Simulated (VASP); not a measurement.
The system is Rh.

```
Rh
1.0
     0.00000    2.64786    2.64786
     2.64786    0.00000    2.64786
     2.64786    2.64786    0.00000
Rh
2
Direct
  0.12500 0.12500 0.12500
  0.87500 0.87500 0.87500
```

This isn't the form of Rh at room conditions, which is fcc.

* Program: VASP 6.6.1
* Task: relaxation of cell and atoms
* Functional: r2SCAN
* Potentials or basis: VASP PAW PBE potentials, release 64 (Rh_sv_GW)
* Cutoff: 680 eV
* k mesh: 10 × 10 × 10
* Occupations: fermi-dirac, width 0.1 eV
* Spin: no spin polarisation

At the start: pressure 17.1 GPa; volume 18.56 Å³/atom.

Problem. Where does the relaxation end?

Solution. Over 17 steps the energy falls by 88.8 meV/atom and the volume is 20.38 Å³/atom (+9.8 %); space group Fd-3m (No. 227, to 0.1 Å) before and after.

The path:
| step | energy change (eV) | largest force (eV/Å) | pressure (GPa) | volume (Å³) |
| --- | --- | --- | --- | --- |
| 1 | 0.0000 | 0.0000 | 17.14 | 37.13 |
| 2 | 0.3434 | 0.0000 | -17.27 | 48.86 |
| 3 | -0.1772 | 0.0000 | -0.77 | 40.98 |
| 4 | -0.1777 | 0.0000 | -0.10 | 40.80 |
| 5 | -0.1776 | 0.0000 | 0.17 | 40.72 |
| 6 | -0.1777 | 0.0000 | 0.17 | 40.72 |
| 7 | -0.1777 | 0.0000 | 0.15 | 40.72 |
| 8 | -0.1777 | 0.0000 | 0.15 | 40.72 |
| 9 | -0.1777 | 0.0000 | 0.15 | 40.72 |
| 10 | -0.1777 | 0.0000 | 0.15 | 40.73 |
| 11 | -0.1777 | 0.0000 | 0.15 | 40.73 |
| 12 | -0.1777 | 0.0000 | 0.15 | 40.73 |
| 13 | -0.1777 | 0.0000 | 0.14 | 40.73 |
| 14 | -0.1777 | 0.0000 | 0.13 | 40.73 |
| 15 | -0.1777 | 0.0000 | 0.11 | 40.73 |
| 16 | -0.1777 | 0.0000 | 0.09 | 40.74 |
| 17 | -0.1777 | 0.0000 | 0.02 | 40.76 |

Final structure:
```
CELL_PARAMETERS angstrom
0.00000 2.73153 2.73153
2.73153 0.00000 2.73153
2.73153 2.73153 0.00000
ATOMIC_POSITIONS crystal
Rh 0.12500 0.12500 0.12500
Rh 0.87500 0.87500 0.87500
```

Caveat: the PAW data sets were made with another functional, which shifts forces and pressure a little.

Time and hardware: the r2SCAN cell relaxation behind this (2 atoms in its input) took 15 min of wall time on one MPI rank of Intel Xeon 6975P-C (Granite Rapids). Launch command: `mpirun -np 1 vasp_std > vasp.out`. The host was shared with other jobs.
